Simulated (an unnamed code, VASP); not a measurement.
Two plane-wave programs on TiCl4

```
CELL_PARAMETERS angstrom
13.87091 0.00000 0.00000
0.00000 14.37091 0.00000
0.00000 0.00000 14.87091
ATOMIC_POSITIONS crystal
Ti 0.50271 0.50445 0.50074
Cl 0.34743 0.51146 0.47841
Cl 0.57303 0.45063 0.38020
Cl 0.55751 0.64348 0.53024
Cl 0.53256 0.41235 0.61404
```

Alike in both runs: task single point; functional r2SCAN; k mesh 1 × 1 × 1; occupations gaussian, width 0.005 eV; no spin polarisation.

|  | VASP | unnamed code |
| --- | --- | --- |
| version | VASP 6.6.1 | unnamed code |
| potentials or method | VASP PAW PBE potentials, release 64 (Ti_sv, Cl) | scalar-relativistic, plane waves, PAW |
| plane-wave cutoff (eV) | 440 | 500 |
| valence electrons in the cell | 40 | 40 |

```csv
,VASP,unnamed code,unnamed code less VASP
rms of the force components (eV/Å),0.070,0.079,+0.0089
```

VASP's potentials were made for PBE, not for r2SCAN. Atom by atom the forces differ by 0.009 eV/Å (rms over components).

Time and hardware:

- unnamed code: 8 s of wall time on 1 NVIDIA H100 GPU, with 2 threads of an AMD EPYC 7R13 (Zen 3).

Each time is that of a single run on a shared host, so it is rough. A run may also have computed things that aren't shown. The unnamed code was a development build.
